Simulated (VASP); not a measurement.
# CsBe3Ag (P4mm) in VASP: single point with PBE

Aim: the single point of CsBe3Ag with PBE.

All numbers are computed with VASP 6.6.1; they aren't measurements. Logs are shortened: lines on timing, memory, paths and dates and some standing lists are left out, and cuts for length are marked.

### Step 1. The cell of the first run

Symmetry: P4mm, No. 99, tetragonal system. Conventional cell: a = 3.963 Å, b = 3.963 Å, c = 7.330 Å, α = 90.00°, β = 90.00°, γ = 90.00°. Cs (site symmetry 4mm) has 12 Be at 3.70 to 4.65 Å and 4 Ag at 3.82 Å and 4 Cs at 3.96 Å within 4.9 Å. Be (site symmetry 2mm) has 6 Be at 2.09 to 2.80 Å and 2 Ag at 2.55 Å within 2.9 Å. Be (site symmetry 4mm) has 4 Be at 2.09 Å and 1 Ag at 2.28 Å within 2.8 Å. Within 3.0 Å of Ag (site symmetry 4mm) lie 5 Be at 2.28 to 2.55 Å.

### Step 2. Single point, PBE

Input file INCAR:

```
ALGO = Normal
EDIFF = 1E-6
ENCUT = 600
GGA = PE
GGA_COMPAT = F
ISIF = 2
ISMEAR = 0
LASPH = T
LCHARG = T
LELF = T
LREAL = F
LVHAR = T
LWAVE = F
NBANDS = 21
NELM = 120
PREC = Accurate
SIGMA = 0.1
```

Input file KPOINTS:

```
Automatic mesh
0
Gamma
  10 10 6
  0.5 0.5 0.5
```

Input file POSCAR:

```
CsBe3Ag
1.0
    3.9626579434      0.0000000000      0.0000000000
    0.0000000000      3.9626579434      0.0000000000
    0.0000000000      0.0000000000      7.3297145776
Cs Be Ag
1 3 1
Direct
    0.5000000000      0.5000000000      0.7265098874
    0.5000000000      0.0000000000      0.3008809706
    0.0000000000      0.5000000000      0.3008809706
    0.0000000000      0.0000000000      0.3913049338
    0.0000000000      0.0000000000      0.0808231974
```

Potentials or basis: VASP PAW PBE potentials, release 64 (Cs_sv, Be, Ag).

Command:

```
> cat potpaw_PBE.64/Cs_sv/POTCAR potpaw_PBE.64/Be/POTCAR potpaw_PBE.64/Ag/POTCAR > POTCAR
> mpirun -np 1 vasp_std > vasp.out
```

OUTCAR:

```text
EDIFF = 1E-6
   ENCUT = 600
   GGA = PE
   ISIF = 2
   ISMEAR = 0
   LASPH = T
   LREAL = F
   NELM = 120
   PREC = Accurate

 ion  position               nearest neighbor table
   1  0.500  0.500  0.727-
   2  0.500  0.000  0.301-   4 2.09   4 2.09   5 2.55   5 2.55
   3  0.000  0.500  0.301-   4 2.09   4 2.09   5 2.55   5 2.55
   4  0.000  0.000  0.391-   2 2.09   3 2.09   3 2.09   2 2.09   5 2.28
   5  0.000  0.000  0.081-   4 2.28   3 2.55   2 2.55   3 2.55   2 2.55

  LATTYP: Found a simple tetragonal cell.
 ALAT       =     3.9626579434
 C/A-ratio  =     1.8496965124

  Lattice vectors:

 A1 = (   3.9626579434,   0.0000000000,   0.0000000000)
 A2 = (   0.0000000000,   3.9626579434,   0.0000000000)
 A3 = (   0.0000000000,   0.0000000000,   7.3297145776)

Analysis of symmetry for initial positions (statically):
=====================================================================
 Subroutine PRICEL returns:
 Original cell was already a primitive cell.

 Routine SETGRP: Setting up the symmetry group for a
 simple tetragonal supercell.

 Subroutine GETGRP returns: Found  8 space group operations
 (whereof  8 operations were pure point group operations)
 out of a pool of 16 trial point group operations.

The static configuration has the point symmetry C_4v.

Analysis of symmetry for dynamics (positions and initial velocities):
=====================================================================
 Subroutine PRICEL returns:
 Original cell was already a primitive cell.

 Routine SETGRP: Setting up the symmetry group for a
 simple tetragonal supercell.

 Subroutine GETGRP returns: Found  8 space group operations
 (whereof  8 operations were pure point group operations)
 out of a pool of 16 trial point group operations.

The dynamic configuration has the point symmetry C_4v.

 Subroutine INISYM returns: Found  8 space group operations
 (whereof  8 operations are pure point group operations),
 and found     1 'primitive' translations

----------------------------------------------------------------------------------------

                                     Primitive cell

  volume of cell :     115.0960

  direct lattice vectors                    reciprocal lattice vectors
     3.962657943  0.000000000  0.000000000     0.252355872  0.000000000  0.000000000
     0.000000000  3.962657943  0.000000000     0.000000000  0.252355872  0.000000000
     0.000000000  0.000000000  7.329714578     0.000000000  0.000000000  0.136430960

  length of vectors
     3.962657943  3.962657943  7.329714578     0.252355872  0.252355872  0.136430960

  position of ions in fractional coordinates (direct lattice)
     0.500000000  0.500000000  0.726509887
     0.500000000  0.000000000  0.300880971
     0.000000000  0.500000000  0.300880971
     0.000000000  0.000000000  0.391304934
     0.000000000  0.000000000  0.080823197

  ion indices of the primitive-cell ions
   primitive index   ion index
                 1           1
                 2           2
                 3           3
                 4           4
                 5           5

----------------------------------------------------------------------------------------

 KPOINTS: Automatic mesh

Automatic generation of k-mesh.
 Grid dimensions read from file:
 generate k-points for:   10   10    6

 Generating k-lattice:

  Cartesian coordinates                     Fractional coordinates (reciprocal lattice)
     0.025235587  0.000000000  0.000000000     0.100000000  0.000000000  0.000000000
     0.000000000  0.025235587  0.000000000     0.000000000  0.100000000  0.000000000
     0.000000000  0.000000000  0.022738493     0.000000000  0.000000000  0.166666667

  Length of vectors
     0.025235587  0.025235587  0.022738493

  Shift w.r.t. Gamma in fractional coordinates (k-lattice)
     0.500000000  0.500000000  0.500000000

 Subroutine IBZKPT returns following result:
 ===========================================

 Found     45 irreducible k-points:

 Following reciprocal coordinates:
            Coordinates               Weight
  0.050000  0.050000  0.083333      8.000000
  0.150000  0.050000  0.083333     16.000000
  0.250000  0.050000  0.083333     16.000000
  0.350000  0.050000  0.083333     16.000000
  0.450000  0.050000  0.083333     16.000000
  0.150000  0.150000  0.083333      8.000000
[... 16 lines left out ...]
  0.350000  0.150000  0.250000     16.000000
  0.450000  0.150000  0.250000     16.000000
 [... further k-points ...]
   k-points           NKPTS =     45   k-points in BZ     NKDIM =     45   number of bands    NBANDS=     21
   number of dos      NEDOS =    301   number of ions     NIONS =      5
   total plane-waves  NPLWV =  61440
   dimension x,y,z NGX =    32 NGY =   32 NGZ =   60
   dimension x,y,z NGXF=    64 NGYF=   64 NGZF=  120
   ions per type =               1   3   1
   NGX,Y,Z   is equivalent  to a cutoff of  13.43, 13.43, 13.61 a.u.
   NGXF,Y,Z  is equivalent  to a cutoff of  26.85, 26.85, 27.22 a.u.
 SYSTEM =  unknown system
   PREC   = accura    normal or accurate (medium, high low for compatibility)
   ISTART =      0    job   : 0-new  1-cont  2-samecut
   ICHARG =      2    charge: 1-file 2-atom 10-const
   ISPIN  =      1    spin polarized calculation?
   LNONCOLLINEAR =      F non collinear calculations
   LSORBIT =      F    spin-orbit coupling
   LASPH  =      T    aspherical Exc in radial PAW
   ENCUT  =  600.0 eV  44.10 Ry    6.64 a.u.   7.91  7.91 14.64*2*pi/ulx,y,z
   NELM   =    120;   NELMIN=  2; NELMDL= -5     # of ELM steps
   EDIFF  = 0.1E-05   stopping-criterion for ELM
   LREAL  =      F    real-space projection
   EDIFFG = 0.1E-04   stopping-criterion for IOM
   NSW    =      0    number of steps for IOM
   IBRION =     -1    ionic relax: 0-MD 1-quasi-New 2-CG
   NFREE  =      0    steps in history (QN), initial steepest desc. (CG)
   ISIF   =      2    stress and relaxation
   ISYM   =      2    0-nonsym 1-usesym 2-fastsym
   POTIM  = 0.5000    time-step for ionic-motion
   TEBEG  =    0.0;   TEEND  =   0.0 temperature during run
   PSTRESS=    0.0 pullay stress
   NELECT =      26.0000    total number of electrons
   NUPDOWN=      -1.0000    fix difference up-down
   EMIN   =  10.00;   EMAX   =-10.00  energy-range for DOS
   EFERMI =   0.00;   METHOD = LEGACY
   ISMEAR =     0;   SIGMA  =   0.10  broadening in eV -4-tet -1-fermi 0-gaus
   EFERMI_NEDOS =   21; number of points for ismear=-14 and -15
   IALGO  =     38    algorithm
   IMIX   =      4    mixing-type and parameters
     AMIX     =   0.40;   BMIX     =  1.00
     AMIX_MAG =   1.60;   BMIX_MAG =  1.00
  volume/ion in A,a.u.               =      23.02       155.34
  Fermi-wavevector in a.u.,A,eV,Ry     =   0.997040  1.884132 13.525396  0.994089
  Thomas-Fermi vector in A             =   2.129169
   LORBIT       =      0    0 simple, 1 ext, 2 COOP (PROOUT), +10 PAW based schemes
   GGA     = PE    functional components
   LHFCALC =     F    Hartree Fock is set to
   AEXX    =    0.0000 exact exchange contribution
   IVDW    =     0    specifies the selected vdW correction
   LEPSILON=     F    determine dielectric tensor
   LRPA    =     F    only Hartree local field effects (RPA)
 non-spin polarized calculation
 Gauss-broadening in eV      SIGMA  =   0.10
  energy-cutoff  :      600.00
  volume of cell :      115.10
 maximum number of plane-waves:      3860
 NGX is ok and might be reduce to    32

 number of electron      26.0000002 magnetization

 Free energy of the ion-electron system (eV)
  ---------------------------------------------------
  ext. energy  EPLUGINS =         0.00000000
  ---------------------------------------------------
  free energy    TOTEN  =       -11.60354939 eV

  energy without entropy =      -11.59137992  energy(sigma->0) =      -11.59746466

 E-fermi :   3.0849     XC(G=0):  -8.6451

 val. band max:        3.0780558361   @ k =   0.4500   0.0500   0.2500
 cond. band min:       3.1103847487   @ k =   0.4500   0.4500   0.0833
 fundamental gap:      0.0323289126
 Fermi energy:         3.0848959756

 k-point     1 :       0.0500    0.0500    0.0833
  band No.  band energies     occupation
      1     -19.6328      2.00000
      2      -6.5435      2.00000
      3      -6.0438      2.00000
      4      -6.0339      2.00000
      5      -3.8185      2.00000
      6      -2.0828      2.00000
[... 13 lines left out ...]
     20       8.4175      0.00000
     21       9.0680      0.00000

 k-point     2 :       0.1500    0.0500    0.0833
  band No.  band energies     occupation
      1     -19.6131      2.00000
      2      -6.5029      2.00000
      3      -6.2893      2.00000
      4      -6.0153      2.00000
      5      -3.6885      2.00000
      6      -2.1404      2.00000
[... 13 lines left out ...]
     20       8.5167      0.00000
     21       8.9993      0.00000

 k-point     3 :       0.2500    0.0500    0.0833
  band No.  band energies     occupation
      1     -19.5808      2.00000
      2      -6.6545      2.00000
      3      -6.4338      2.00000
      4      -5.9778      2.00000
      5      -3.4648      2.00000
      6      -2.2268      2.00000
[... 13 lines left out ...]
     20       8.1774      0.00000
     21       8.7393      0.00000
[... 457 lines left out ...]
 k-point    23 :       0.3500    0.1500    0.2500
  band No.  band energies     occupation
      1     -19.5289      2.00000
      2      -6.9418      2.00000
      3      -6.3355      2.00000
      4      -6.1667      2.00000
      5      -3.1307      2.00000
      6      -2.3152      2.00000
[... 13 lines left out ...]
     20       8.4950      0.00000
     21       8.6944      0.00000

 k-point    24 :       0.4500    0.1500    0.2500
  band No.  band energies     occupation
      1     -19.5085      2.00000
      2      -7.1277      2.00000
      3      -6.2885      2.00000
      4      -6.1383      2.00000
      5      -2.9704      2.00000
      6      -2.4090      2.00000
[... 13 lines left out ...]
     20       8.7249      0.00000
     21       8.7762      0.00000

 [... further k-points ...]

------------------------ aborting loop because EDIFF is reached ----------------------------------------

  FORCE on cell =-STRESS in cart. coord.  units (eV):
  Direction    XX          YY          ZZ          XY          YZ          ZX
  --------------------------------------------------------------------------------------
  -------------------------------------------------------------------------------------
  Total        0.1258040      0.1258040     -0.0757520      0.0000000      0.0000000      0.0000000
  in kB        1.7512363      1.7512363     -1.0544955      0.0000000      0.0000000      0.0000000
  external PRESSURE =       0.8159924 kB  Pullay stress =       0.0000000 kB

 VOLUME and BASIS-vectors are now :
 -----------------------------------------------------------------------------
  energy-cutoff  :      600.00
  volume of cell :      115.10
      direct lattice vectors                 reciprocal lattice vectors
     3.962657943  0.000000000  0.000000000     0.252355872  0.000000000  0.000000000
     0.000000000  3.962657943  0.000000000     0.000000000  0.252355872  0.000000000
     0.000000000  0.000000000  7.329714578     0.000000000  0.000000000  0.136430960

 POSITION                                       TOTAL-FORCE (eV/Angst)
 -----------------------------------------------------------------------------------
      1.98133      1.98133      5.32511         0.000000      0.000000     -0.003526
      1.98133      0.00000      2.20537         0.000000     -0.000000     -0.000100
      0.00000      1.98133      2.20537         0.000000     -0.000000     -0.000100
      0.00000      0.00000      2.86815         0.000000     -0.000000     -0.012304
      0.00000      0.00000      0.59241         0.000000     -0.000000      0.016030
 -----------------------------------------------------------------------------------
    total drift:                               -0.000000      0.000000      0.000191

  FREE ENERGIE OF THE ION-ELECTRON SYSTEM (eV)
  ---------------------------------------------------
  free  energy   TOTEN  =       -11.6035493900 eV

  energy  without entropy=      -11.5913799242  energy(sigma->0) =      -11.59746466
```

Wall time 98 s (1 thread of Intel Xeon 8481C, shared host); peak memory 0.33 GiB.

Results:

```
Free energy            : -11.6035 eV
Pressure               : 0.1 GPa
Largest force          : 0.016 eV/Å
Band gap on the k mesh : zero (bands 13 and 14 overlap by 0.81 eV)
```

Forces on the atoms (eV/Å):
```
Cs   0.000  0.000 -0.004
Be   0.000  0.000  0.000
Be   0.000  0.000  0.000
Be   0.000  0.000 -0.012
Ag   0.000  0.000  0.016
```

Caveat: spin-orbit coupling is left out, which moves the levels of the heavy elements.

The gap in the log of VASP goes by the Fermi energy; the results here count the filled bands.